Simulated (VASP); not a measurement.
A run of VASP 6.6.1 is set up as follows.

The input POSCAR:

```
SiTeS
1.0
    3.3345518513      0.0000000000      0.0000000000
   -1.6672759257      2.8878066135      0.0000000000
    0.0000000000      0.0000000000     29.8645374424
Si S Te
1 1 1
Direct
    0.3333333333      0.6666666667      0.3124095996
    0.6666666667      0.3333333333      0.3571887131
    0.6666666667      0.3333333333      0.2344839973
```

The input INCAR.step1:

```
SYSTEM = SiTeS
ALGO = Normal
DIPOL = 0.5 0.5 0.301
EDIFF = 1E-5
EDIFFG = -0.005
ENCUT = 550
GGA = PE
GGA_COMPAT = .FALSE.
IBRION = 2
IDIPOL = 3
ISIF = 3
ISMEAR = -1
LASPH = .TRUE.
LATTICE_CONSTRAINTS = .TRUE. .TRUE. .FALSE.
LCHARG = .FALSE.
LDIPOL = .TRUE.
LREAL = .FALSE.
LWAVE = .TRUE.
NELM = 120
NELMDL = -8
NELMIN = 4
NSW = 100
PREC = Accurate
SIGMA = 0.02
```

The input INCAR.step2:

```
SYSTEM = SiTeS
ALGO = Normal
DIPOL = 0.5 0.5 0.301
EDIFF = 1E-7
EDIFFG = -0.005
ENCUT = 550
GGA_COMPAT = .FALSE.
IBRION = 2
IDIPOL = 3
ISIF = 3
ISMEAR = -1
ISTART = 1
LASPH = .TRUE.
LATTICE_CONSTRAINTS = .TRUE. .TRUE. .FALSE.
LCHARG = .FALSE.
LDIPOL = .TRUE.
LMIXTAU = .TRUE.
LREAL = .FALSE.
LWAVE = .FALSE.
METAGGA = R2SCAN
NELM = 120
NELMIN = 4
NSW = 80
PREC = Accurate
SIGMA = 0.02
```

KPOINTS

```
k-points
0
G
  12 12 1
  0 0 0
```

Potentials or basis: VASP PAW PBE potentials, release 64 (Si, S, Te).

The run is started by

```console
$ cat potpaw_PBE.64/Si/POTCAR potpaw_PBE.64/S/POTCAR potpaw_PBE.64/Te/POTCAR > POTCAR
$ cp INCAR.step1 INCAR
$ mpirun -np 1 vasp_std > vasp.out
$ cp INCAR.step2 INCAR
$ mpirun -np 1 vasp_std > vasp.out
```

(1) Predict the space group after relaxing (to 0.1 Å).

(2) Estimate the relaxed cell.

(3) Predict the band gap on the k mesh.

## Answers

(1) P3m1 (No. 156).

(2) a = 3.331 Å, b = 3.331 Å, c = 29.865 Å, α = 90.00°, β = 90.00°, γ = 120.00°.

(3) zero (bands 8 and 9 overlap by 3.82 eV).

Caveat: spin-orbit coupling is left out, which moves the levels of the heavy elements.

The r2SCAN cell relaxation behind this (3 atoms in its input) needed 44 min on one MPI rank of Intel Xeon 6975P-C (Granite Rapids). The host was shared with other jobs, which can slow a run.
